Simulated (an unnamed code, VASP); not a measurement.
## Hf2S: VASP beside the unnamed code

```
Hf S
1.0
     3.43634   -0.02955    0.00480
    -1.74376    2.91111   -0.03245
     0.01667   -0.12048   11.77420
Hf S
4 2
Direct
  0.66804 0.36637 0.91610
  0.30101 0.65835 0.39360
  0.63618 0.32607 0.59518
  0.37070 0.64916 0.10361
  0.05917 0.07644 0.74786
  0.01845 0.04454 0.24244
```

Change from the starting cell: kmesh displaced: [8, 8, 2] Gamma-centred.

Alike in both runs: task single point; functional PBEsol; k mesh 8 × 8 × 2; occupations gaussian, width 0.1 eV; no spin polarisation.

```csv
,VASP,unnamed code
version,VASP 6.6.1,unnamed code
potentials or method,"VASP PAW PBE potentials, release 64 (Hf_pv, S), cutoff 520 eV","scalar-relativistic, plane waves, PAW"
valence electrons in the cell,52,116
```

The unnamed code gave:

| Property | Result |
| --- | --- |
| gap on the k mesh at the Fermi level (eV) | none |
| pressure (GPa) | -1.9 |
| traceless stress, the component that is largest in VASP (GPa) | -2.99 |
| rms of the force components (eV/Å) | 0.990 |

Q: Estimate VASP's values.

A: gap on the k mesh at the Fermi level (eV): none; pressure (GPa): -2.3; traceless stress, the component that is largest in VASP (GPa): -3.02; rms of the force components (eV/Å): 0.990.

VASP's potentials were made for PBE, not for PBEsol. Atom by atom the forces differ by 0.007 eV/Å (rms over components). A gap of «none» marks a metal or a gap that the smearing closes. The functional is the same, so the differences come from potentials, cutoffs and numerics. VASP's potentials hold 52 valence electrons a cell and the unnamed code's 116, so a difference there can come from the potentials and not from the codes.

Spin-orbit coupling is off throughout.

Run times:

|  | VASP | unnamed code |
| --- | --- | --- |
| wall time | not given | 52 s |
| run on | 1 core | 1 thread |
| processor | AMD EPYC 9R45 (Zen 5) | Arm Neoverse V2 |
| launch command | `mpirun -np 1 vasp_std > vasp.out` | `dft run input.yaml --threads 1 --pin off --max-ram 2560MiB --backend cpu --events-out ev --progress --plain --runs-dir out` |

Each run was timed once on a host shared with other jobs, which can slow it. A time includes anything else that the run computed. The unnamed code was a development build.
